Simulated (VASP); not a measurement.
# B17N18 (a cell with a defect) in VASP: notebook, part 3 of 3

VASP 6.6.1. The steps go on from the part before.

## Step 4: Single point, LDA

The input, INCAR:

```
  ALGO = Normal
  EDIFF = 1E-6
  ENCUT = 520
  GGA_COMPAT = False
  ISIF = 2
  ISMEAR = -1
  LASPH = True
  LCHARG = False
  LREAL = Auto
  LWAVE = False
  NBANDS = 94
  NELECT = 144.0
  NELM = 120
  PREC = Accurate
  SIGMA = 0.01
```

The input, KPOINTS:

```
Automatic mesh
0
Gamma
  1 1 1
  0.25 0.25 0.25
```

The input, POSCAR:

```
B17N18
1.0
    7.4650312800      0.0000000000      0.0000000000
   -3.7325156400      6.4649067300      0.0000000000
    0.0000000000      0.0000000000      6.4954828800
B N
17 18
Direct
    0.1168900000      0.2214094500      0.2767543600
    0.5751481100      0.4638874600      0.6859207900
    0.1163022300      0.5568993500      0.2605004200
    0.2283993900      0.4566075300      0.7116820000
    0.1183398100      0.8945182500      0.2663607000
    0.2310622300      0.8030049400      0.7680714900
    0.4521461600      0.2266128200      0.3590925600
    0.5725630400      0.1368532100      0.7027839200
    0.4499836900      0.5559088700      0.2521690700
    0.4504597700      0.8924222200      0.2585481800
    0.5702727200      0.7984968100      0.7327028100
    0.7803013100      0.2213525200      0.2605359800
    0.9088599000      0.1371262600      0.7378974600
    0.7804375000      0.5568128300      0.2609247700
    0.9039301500      0.4661911700      0.7574755500
    0.7829745000      0.8905945700      0.2474414600
    0.9119959000      0.8023895000      0.7793768900
    0.1159332500      0.2451083000      0.6838746500
    0.2258454900      0.1118682300      0.2907389000
    0.1266072900      0.5764774400      0.7533275800
    0.2266553100      0.4460068200      0.2556314100
    0.1238653800      0.9037867800      0.8172766700
    0.2269084900      0.7791402600      0.2658951600
    0.4968982200      0.2580735800      0.6000047600
    0.5604350100      0.1113178400      0.2760321200
    0.4592188400      0.5741760500      0.7021603500
    0.5601871200      0.4476027900      0.2653390300
    0.4584157200      0.9116217600      0.7306226600
    0.5600024100      0.7798356900      0.2383540800
    0.7887944700      0.2430567700      0.7636014200
    0.8933360400      0.1124848100      0.2496557100
    0.7893806500      0.5747716200      0.7546715400
    0.8929639200      0.4458962100      0.2649185400
    0.7919525700      0.9090081400      0.7541034300
    0.8934921600      0.7798458500      0.2567006900
```

Potentials or basis: VASP PAW LDA potentials, release 64 (B, N).

Run with:

```
cat potpaw_LDA.64/B/POTCAR potpaw_LDA.64/N/POTCAR > POTCAR
mpirun -np 1 vasp_std > vasp.out
```

OUTCAR:

```text
EDIFF = 1E-6
   ENCUT = 520
   ISIF = 2
   ISMEAR = -1
   LASPH = True
   LREAL = Auto
   NELECT = 144.0
   NELM = 120
   PREC = Accurate

 ion  position               nearest neighbor table
   1  0.117  0.221  0.277-  19 1.42  31 1.46  21 1.46
   2  0.575  0.464  0.686-  24 1.45  32 1.46  26 1.47
   3  0.116  0.557  0.261-  21 1.43  23 1.44  33 1.44
   4  0.228  0.457  0.712-  18 1.38  20 1.46  26 1.49
   5  0.118  0.895  0.266-  19 1.41  23 1.45  35 1.46
   6  0.231  0.803  0.768-  22 1.38  20 1.47  28 1.49
   7  0.452  0.227  0.359-  19 1.53  25 1.54  27 1.55  24 1.59
   8  0.573  0.137  0.703-  24 1.45  30 1.45  28 1.47
   9  0.450  0.556  0.252-  27 1.42  21 1.44  29 1.45
  10  0.450  0.892  0.259-  25 1.42  29 1.44  23 1.45
  11  0.570  0.798  0.733-  34 1.44  28 1.45  26 1.46
  12  0.780  0.221  0.261-  25 1.42  31 1.44  33 1.45
  13  0.909  0.137  0.738-  18 1.38  30 1.47  34 1.48
  14  0.780  0.557  0.261-  27 1.42  35 1.44  33 1.44
  15  0.904  0.466  0.757-  20 1.44  32 1.44  30 1.44
  16  0.783  0.891  0.247-  35 1.43  31 1.43  29 1.44
  17  0.912  0.802  0.779-  22 1.39  34 1.48  32 1.48
  18  0.116  0.245  0.684-   4 1.38  13 1.38
  19  0.226  0.112  0.291-   5 1.41   1 1.42   7 1.53
[... 255 lines left out ...]
  band No.  band energies     occupation
      1     -15.5129      2.00000
      2     -15.0578      2.00000
      3     -14.8678      2.00000
      4     -14.3596      2.00000
      5     -13.9452      2.00000
      6     -13.6069      2.00000
[... 511 lines left out ...]
     83       8.9218      0.00000
     84       9.1225      0.00000
 [bands above 84 left out]

------------------------ aborting loop because EDIFF is reached ----------------------------------------

  FORCE on cell =-STRESS in cart. coord.  units (eV):
  Direction    XX          YY          ZZ          XY          YZ          ZX
  --------------------------------------------------------------------------------------
  -------------------------------------------------------------------------------------
  Total       18.1263058     18.2069358     20.6782106     -1.1391445     -0.1039987     -0.1169846
  in kB       92.6434130     93.0555127    105.6861794     -5.8221592     -0.5315363     -0.5979075
  external PRESSURE =      97.1283684 kB  Pullay stress =       0.0000000 kB

 VOLUME and BASIS-vectors are now :
 -----------------------------------------------------------------------------
  energy-cutoff  :      520.00
  volume of cell :      313.48
      direct lattice vectors                 reciprocal lattice vectors
     7.465031280  0.000000000  0.000000000     0.133957912  0.077340636  0.000000000
    -3.732515640  6.464906730  0.000000000     0.000000000  0.154681273  0.000000000
     0.000000000  0.000000000  6.495482880     0.000000000  0.000000000  0.153953142

 POSITION                                       TOTAL-FORCE (eV/Angst)
 -----------------------------------------------------------------------------------
      0.04617      1.43139      1.79765        -0.126024      0.067742     -0.052806
      2.56203      2.99899      4.45539         0.034968      0.031284     -0.030728
     -1.21044      3.60030      1.69208        -0.169271      0.102849      0.019871
      0.00071      2.95193      4.62272         0.163570     -0.124807     -0.147814
     -2.45539      5.78298      1.73014        -0.161860      0.089957     -0.004052
     -1.27234      5.19135      4.98900         0.072430     -0.144225     -0.010667
[... 27 lines left out ...]
      2.51906      5.87665      4.89827        -0.114715      0.046482     -0.049016
      3.75916      5.04163      1.66739         0.134881     -0.071086     -0.077088
 -----------------------------------------------------------------------------------
    total drift:                               -0.002737      0.001966      0.001418

  FREE ENERGIE OF THE ION-ELECTRON SYSTEM (eV)
  ---------------------------------------------------
  free  energy   TOTEN  =      -319.2834546528 eV

  energy  without entropy=     -319.2834546528  energy(sigma->0) =     -319.28345465
```

OSZICAR:

```text
N       E                     dE             d eps       ncg     rms          rms(c)
DAV:   1     0.718178986046E+03    0.71818E+03   -0.74499E+04  1128   0.144E+03
DAV:   2    -0.294595347557E+03   -0.10128E+04   -0.95259E+03  1388   0.321E+02
DAV:   3    -0.357977327161E+03   -0.63382E+02   -0.62725E+02  1344   0.834E+01
DAV:   4    -0.359140343609E+03   -0.11630E+01   -0.11599E+01  1360   0.116E+01
DAV:   5    -0.359166614682E+03   -0.26271E-01   -0.26252E-01  1320   0.167E+00    0.339E+01
DAV:   6    -0.323663647342E+03    0.35503E+02   -0.10396E+02  1248   0.302E+01    0.145E+01
DAV:   7    -0.320444240623E+03    0.32194E+01   -0.49766E+00  1336   0.712E+00    0.886E+00
DAV:   8    -0.319303787827E+03    0.11405E+01   -0.31468E+00  1280   0.556E+00    0.122E+00
DAV:   9    -0.319285242242E+03    0.18546E-01   -0.20006E-01  1304   0.162E+00    0.702E-01
DAV:  10    -0.319283729568E+03    0.15127E-02   -0.21602E-02  1344   0.513E-01    0.314E-01
DAV:  11    -0.319283342139E+03    0.38743E-03   -0.23883E-03  1272   0.199E-01    0.110E-01
DAV:  12    -0.319283435768E+03   -0.93629E-04   -0.52636E-04  1344   0.997E-02    0.488E-02
DAV:  13    -0.319283450701E+03   -0.14933E-04   -0.11309E-04  1344   0.452E-02    0.211E-02
DAV:  14    -0.319283454216E+03   -0.35156E-05   -0.15928E-05  1336   0.177E-02    0.620E-03
DAV:  15    -0.319283454653E+03   -0.43649E-06   -0.26307E-06  1032   0.665E-03
   1 F= -.31928345E+03 E0= -.31928345E+03  d E =-.340659E-12
```

stdout:

```text
POSCAR found type information on POSCAR B N
 POSCAR found :  2 types and      35 ions
 scaLAPACK will be used
 LDA part: xc-table for (Slater(with rela. corr.)+CA(PZ))
 , standard interpolation
 POSCAR, INCAR and KPOINTS ok, starting setup
 FFT: planning ... GRIDC
 FFT: planning ... GRID_SOFT
 FFT: planning ... GRID
 WAVECAR not read
 entering main loop
 the old and the new charge density differ
 old charge density:   141.00000 new  144.00000
    0.339E+01
```

It took 4.7 min on 1 thread of Intel Xeon 8481C, shared host; peak memory 0.35 GiB.

What came out:

```yaml
Free_energy: -319.2835 eV
Largest_force: 0.494 eV/Å
```

Forces on the atoms (eV/Å):
```
B   -0.126  0.068 -0.053
B    0.035  0.031 -0.031
B   -0.169  0.103  0.020
B    0.164 -0.125 -0.148
B   -0.162  0.090 -0.004
B    0.072 -0.144 -0.011
B   -0.122  0.068 -0.044
B    0.113 -0.083  0.033
B   -0.140  0.093  0.003
B   -0.201  0.077  0.061
B    0.103 -0.164  0.002
B   -0.201  0.125  0.033
B    0.201 -0.163 -0.041
B   -0.131  0.096 -0.030
B    0.092 -0.110  0.062
B   -0.133  0.068 -0.005
B   -0.013 -0.047 -0.011
N   -0.397  0.242  0.167
N    0.111 -0.115  0.083
N   -0.177  0.149 -0.008
N    0.144 -0.072  0.129
N   -0.030 -0.304 -0.150
N    0.144 -0.090 -0.031
N    0.145  0.142 -0.074
N    0.177 -0.057  0.047
N    0.015  0.158  0.067
N    0.125 -0.049  0.234
N   -0.065  0.125 -0.131
N    0.175 -0.104  0.123
N   -0.107  0.178 -0.222
N    0.201 -0.102  0.131
N   -0.021  0.025 -0.081
N    0.158 -0.085  0.006
N   -0.115  0.046 -0.049
N    0.135 -0.071 -0.077
```

Caveat: the cell carries a net charge on a neutralising background, which shifts energy and pressure; the cell is charged against a uniform background, so pressure and absolute levels hang on convention.

## Step 5: Single point, PBE

The input, INCAR:

```
PREC = Accurate
ENCUT = 520
EDIFF = 1E-6
ISMEAR = -1
SIGMA = 0.01
LREAL = Auto
LASPH = True
NELM = 120
ALGO = Normal
ISIF = 2
LWAVE = False
LCHARG = False
GGA = PE
NBANDS = 94
NELECT = 144.0
GGA_COMPAT = False
```

KPOINTS is that of step 4.

The input, POSCAR:

```
B17N18
1.0
    7.4650312800      0.0000000000      0.0000000000
   -3.7325156400      6.4649067300      0.0000000000
    0.0000000000      0.0000000000      6.4954828800
B N
17 18
Direct
    0.1095804399      0.2119984181      0.2592398488
    0.2943197648      0.2053669226      0.7081887652
    0.1079176227      0.5464907921      0.2583170537
    0.2288688646      0.4766900945      0.7167460966
    0.1093103993      0.8828591406      0.2628448156
    0.2267375538      0.8005801501      0.7542595509
    0.4460294619      0.2167237763      0.3491490998
    0.5657601758      0.1214476918      0.6969039998
    0.4435110232      0.5457393505      0.2535420431
    0.4431919716      0.8818690258      0.2542366796
    0.5599202821      0.7842821578      0.7391010166
    0.7733871774      0.2120895254      0.2558188561
    0.9020760118      0.1236778864      0.7448811873
    0.7719340646      0.5457838987      0.2544428229
    0.8876775421      0.4639754486      0.7602517151
    0.7747244866      0.8794105217      0.2462611371
    0.9020804131      0.7878068799      0.7955693357
    0.1287327476      0.2511316973      0.7254777031
    0.2179275284      0.1027108399      0.2806608891
    0.1107846771      0.5776852097      0.7234308960
    0.2187366419      0.4357414759      0.2530897287
    0.1306341291      0.9175784350      0.7986876566
    0.2193579463      0.7694960202      0.2602608661
    0.4587291401      0.2181285916      0.5957093678
    0.5537593048      0.1017443913      0.2695336178
    0.4428573432      0.5714716630      0.7146829706
    0.5527924281      0.4375410378      0.2670166379
    0.4533506356      0.9046436777      0.7396249192
    0.5525196599      0.7695232442      0.2385353066
    0.7867199018      0.2338612239      0.7378011902
    0.8859529251      0.1024398383      0.2443864497
    0.7891620667      0.5698340523      0.8186813972
    0.8855411169      0.4356140185      0.2608806814
    0.7892921836      0.9016253820      0.7595224391
    0.8858984761      0.7699487723      0.2568050799
```

Potentials or basis: VASP PAW PBE potentials, release 64 (B, N).

Run with:

```
cat potpaw_PBE.64/B/POTCAR potpaw_PBE.64/N/POTCAR > POTCAR
mpirun -np 1 vasp_std > vasp.out
```

It took 6.4 min on 1 thread of Intel Xeon 8481C, shared host; peak memory 0.43 GiB.

It converged, with:

```yaml
Free_energy: -286.8476 eV
Largest_force: 3.788 eV/Å
```

Forces in eV/Å, atoms in the order of the input:
```
B   -0.163  0.097 -0.031
B   -1.298 -3.547  0.285
B   -0.165  0.140 -0.011
B    0.598  0.321 -0.081
B   -0.173  0.104  0.033
B    0.293  0.099 -0.061
B   -0.085  0.154  0.012
B    0.112  0.023  0.062
B   -0.122  0.131  0.041
B   -0.188  0.130  0.046
B    0.232 -0.157  0.115
B   -0.192  0.159  0.031
B    0.080  0.034 -0.053
B   -0.151  0.155 -0.086
B    0.212  0.286  0.019
B   -0.142  0.108 -0.004
B    0.131  0.281 -0.107
N   -0.174 -0.122 -0.288
N    0.170 -0.077  0.024
N   -0.017  0.225  0.227
N    0.155 -0.063  0.001
N    0.151  0.709 -0.532
N    0.141 -0.065 -0.025
N   -0.204 -0.216  0.068
N    0.148 -0.027 -0.061
N    0.020  0.363  0.227
N    0.156 -0.053  0.036
N   -0.174  0.289  0.106
N    0.174 -0.091  0.044
N   -0.169  0.212 -0.122
N    0.220 -0.075  0.029
N    0.194  0.360  0.129
N    0.166 -0.084 -0.009
N   -0.141  0.263 -0.016
N    0.205 -0.066 -0.049
```

Levels at points of the mesh, in eV from the Fermi level:
| k point | band 68 | band 69 | band 70 | band 71 | band 72 | band 73 | band 74 | band 75 | band 76 | band 77 |
| --- | --- | --- | --- | --- | --- | --- | --- | --- | --- | --- |
| (0.25, 0.25, 0.25) | -2.28 | -1.89 | -1.67 | -1.41 | -0.37 | 1.68 | 1.93 | 2.14 | 2.53 | 2.94 |

Caveat: the cell carries a net charge on a neutralising background, which shifts energy and pressure; the cell is charged against a uniform background, so pressure and absolute levels hang on convention.
